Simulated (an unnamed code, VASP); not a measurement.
Two plane-wave programs on HfAl2N3

```
Hf Al N
1.0
     3.31416    0.00000    0.00000
    -1.65708    2.87015    0.00000
     0.00000    0.00000   17.18496
Hf Al N
2 4 6
Cartesian
  1.6571 0.9567 4.2962
  0.0000 1.9134 12.8887
  1.6571 0.9567 10.0246
  1.6571 0.9567 15.7529
  0.0000 1.9134 1.4321
  0.0000 1.9134 7.1604
  0.0000 0.0000 0.0000
  0.0000 0.0000 5.7283
  0.0000 0.0000 11.4566
  0.0000 0.0000 2.8642
  0.0000 0.0000 8.5925
  0.0000 0.0000 14.3208
```

Alike in both runs: task relaxation of cell and atoms; functional PBE; k mesh 6 × 6 × 1; occupations gaussian, width 0.1 eV; no spin polarisation.

|  | VASP | unnamed code |
| --- | --- | --- |
| version | VASP 6.6.1 | unnamed code |
| potentials or method | VASP PAW PBE potentials, release 64 (Hf_pv, Al, N), cutoff 600 eV | scalar-relativistic, plane waves, PAW |
| valence electrons in the cell | 62 | 94 |

VASP gave:

| Item | Value |
| --- | --- |
| gap on the k mesh at the Fermi level, each at its own relaxed structure (eV) | none |
| relaxed volume (Å³/atom) | 9.97 |
| relaxed cell length with the largest relative difference (Å) | 15.740 |

Q: What did the unnamed code give for the same quantities?

A: gap on the k mesh at the Fermi level, each at its own relaxed structure (eV): none; relaxed volume (Å³/atom): 10.01; relaxed cell length with the largest relative difference (Å): 15.771.

A gap of «none» marks a metal or a gap that the smearing closes. VASP's potentials hold 62 valence electrons a cell and the unnamed code's 94, so a difference there can come from the potentials and not from the codes.

The k mesh is coarse, so the values compare programs but aren't converged. Spin-orbit coupling is off throughout. Noted on VASP's run: the volume moved by over 15 %.

How long it took:

|  | VASP | unnamed code |
| --- | --- | --- |
| wall time | not given | 36 s |
| run on | 1 core | 1 thread |
| processor | AMD EPYC 7R13 | Arm Neoverse V2 |
| launch command | `mpirun -np 1 vasp_std > vasp.out` | `dft run input.yaml --threads 1 --pin off --max-ram 2560MiB --backend cpu --events-out ev --progress --plain --runs-dir out` |

Each run was timed once on a host shared with other jobs, which can slow it. The unnamed code's time covers its whole relaxation, of 10 steps. The unnamed code was a development build.
